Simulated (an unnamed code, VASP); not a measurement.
**LiCl: VASP beside the unnamed code**

INCAR

```
ALGO = Normal ; EDIFF = 1E-6
ENCUT = 750 ; GGA = PE
GGA_COMPAT = False ; ISIF = 2
ISMEAR = 0 ; LASPH = True
LCHARG = False ; LREAL = False
LWAVE = False ; NBANDS = 12
NELM = 120 ; PREC = Accurate
SIGMA = 0.1
```

The input KPOINTS:

```
k-points
0
Gamma
  6 6 6
```

The input POSCAR:

```
LiCl
1.0
    0.0000000000      2.7247802998      2.7247802998
    2.7247802998      0.0000000000      2.7247802998
    2.7247802998      2.7247802998      0.0000000000
Li Cl
1 1
Direct
    0.0000000000      0.0000000000      0.0000000000
    0.5000000000      0.5000000000      0.5000000000
```

Input for the unnamed code:

```yaml
crystal:
  lattice:
    - [0.0, 2.7247802998, 2.7247802998]
    - [2.7247802998, 0.0, 2.7247802998]
    - [2.7247802998, 2.7247802998, 0.0]
  atoms:
    - { symbol: Li, position: [0.0, 0.0, 0.0] }
    - { symbol: Cl, position: [0.5, 0.5, 0.5] }
basis:
  ecutwfc: 420
kpoints:
  mp_grid: { grid: [6, 6, 6] }
hamiltonian:
  xc: pbe
scf:
  occupations: { method: gaussian, width: 0.1 }
output:
  forces: true
  stress: true
  eigenvalues: true
```

Alike in both runs: task single point; functional PBE; k mesh 6 × 6 × 6; occupations gaussian, width 0.1 eV; no spin polarisation.

|  | VASP | unnamed code |
| --- | --- | --- |
| version | VASP 6.6.1 | unnamed code |
| potentials or method | VASP PAW PBE potentials, release 64 (Li_sv, Cl), cutoff 750 eV | scalar-relativistic, plane waves, PAW |
| valence electrons in the cell | 10 | 10 |

```csv
,VASP,unnamed code,unnamed code less VASP
gap on the k mesh at the Fermi level (eV),5.42,5.42,-0.004
least direct gap on the mesh (eV),5.42,5.42,-0.004
pressure (GPa),-3.8,-3.7,+0.04
```

Cost of the runs:

- unnamed code: 0.61 s of wall time on 1 thread of an Arm Neoverse V2, started by `dft run input.yaml --threads 1 --pin off --max-ram 2560MiB --backend cpu --events-out ev --progress --plain --runs-dir out`.

Each time is that of a single run on a host shared with other jobs, which can slow it. A run may also have computed things that aren't shown. The unnamed code was a development build.
